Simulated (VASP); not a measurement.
Here is a VASP 6.6.1 calculation.

INCAR

```
PREC = Accurate
ENCUT = 520
EDIFF = 1E-7
ISMEAR = -1
SIGMA = 0.05
LREAL = F
LASPH = T
NELM = 100
ALGO = Normal
ISIF = 2
LWAVE = F
LCHARG = T
LELF = T
LVHAR = T
NBANDS = 10
```

The input KPOINTS:

```
regular mesh
0
Gamma
  5 5 5
```

Contents of POSCAR:

```
I
1.0
    0.0000000000      2.3656004428      3.9098401324
    2.1922454667      0.0000000000      3.9098401324
    2.1922454667      2.3656004428      0.0000000000
I
1
Direct
    0.0000000000      0.0000000000      0.0000000000
```

Potentials or basis: VASP PAW LDA potentials, release 64 (I).

Launch:

```bash
$ cat potpaw_LDA.64/I/POTCAR > POTCAR
$ mpirun -np 1 vasp_std > vasp.out
```

(1) Estimate the pressure.

(2) What does it give for the band gap on the k mesh?

Answers

(1) -2.3 GPa.

(2) zero (an odd number of electrons rules out a gap without spin polarisation).

Caveat: the k points lie up to 0.42 Å⁻¹ apart, too coarse for converged energies and pressures of a metal; spin-orbit coupling is left out, which moves the levels of the heavy elements; an odd number of electrons without spin polarisation forces a metal; a magnetic or distorted state may lie lower.

Timing: the LDA single point behind this took 22 s on one MPI rank of virtual AMD Turin. The host was shared, so the time is rough.
